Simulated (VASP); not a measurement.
Al6N6O (a cell with a defect): single point with LDA

System: Al6N6O (a cell with a defect).

```
Al N O
1.0
    -4.63299   -2.67486    0.00000
    -4.63299    2.67486    0.00000
    -3.08866    0.00000   -4.94303
Al N O
6 6 1
Direct
  0.33384 0.00050 0.99849
  0.00050 0.66717 0.99849
  0.66717 0.33384 0.99849
  0.50050 0.83384 0.49849
  0.16717 0.50050 0.49849
  0.83384 0.16717 0.49849
  0.46116 0.12783 0.61651
  0.12783 0.79450 0.61651
  0.79450 0.46116 0.61651
  0.62783 0.96116 0.11651
  0.29450 0.62783 0.11651
  0.96116 0.29450 0.11651
  0.30044 0.00050 0.39849
```

```
Program                : VASP 6.6.1
Task                   : single point
Functional             : LDA
Potentials or basis    : VASP PAW LDA potentials, release 64 (Al, N, O)
Cutoff                 : 520 eV
k mesh                 : 6 × 6 × 4
Occupations            : gaussian, width 0.05 eV
Spin                   : no spin polarisation
Dipole correction      : no
Charge                 : -2
Further INCAR settings : ALGO = Normal; EDIFF = 1e-06; NBANDS = 39; NELECT = 56.0
```

The largest force is 56.865 eV/Å.

Forces in eV/Å, atoms in the order of the input:
```
Al   -0.547   0.045  -0.214
Al    0.602   0.694   1.051
Al   -0.210  -0.774   0.351
Al  -20.926 -42.536 -20.802
Al   -0.042   0.076  -0.733
Al   -0.327  -0.679   0.249
N    -2.021  -0.303  -1.357
N     8.585  -1.239  -8.506
N     0.289   0.385   0.165
N    -3.536  -4.929   7.001
N     0.006  -0.176  -0.269
N     1.361   0.444  -0.437
O    16.764  48.993  23.502
```

Levels at points of the mesh, in eV from the Fermi level:
```tsv
k point	band 24	band 25	band 26	band 27	band 28	band 29	band 30	band 31	band 32	band 33
(0.00, 0.00, 0.00)	-5.36	-5.31	-5.03	-3.62	-0.65	0.08	1.22	1.56	1.86	2.63
(0.50, 0.00, 0.00)	-5.95	-5.89	-4.92	-2.91	-0.27	0.17	0.61	1.53	1.87	2.31
(0.00, 0.50, 0.00)	-5.80	-5.63	-4.91	-3.81	-0.20	0.28	0.54	1.48	1.88	2.18
(0.50, 0.50, 0.00)	-6.04	-5.83	-5.04	-2.90	-0.49	0.74	0.79	1.26	1.99	2.07
(0.00, 0.00, 0.50)	-5.84	-5.58	-4.87	-2.89	-0.42	0.48	0.72	1.72	1.87	3.00
(0.50, 0.00, 0.50)	-5.94	-5.57	-4.98	-3.95	-0.44	0.56	1.31	1.36	1.82	1.86
(0.00, 0.50, 0.50)	-5.97	-5.57	-5.01	-2.94	-0.17	0.54	0.68	1.34	1.63	2.16
(0.50, 0.50, 0.50)	-5.87	-5.82	-4.85	-3.86	-0.04	0.24	0.57	1.53	1.78	2.20
```

Run time: 11 min on 1 thread of Oxide Virtual Turin-like Processor (shared host), peak memory 0.36 GiB.

Caveat: the cell carries a net charge on a neutralising background, which shifts energy and pressure; the cell is charged against a uniform background, so pressure and absolute levels hang on convention; atoms lie so close that the PAW spheres overlap strongly, which falsifies energies and pressures.
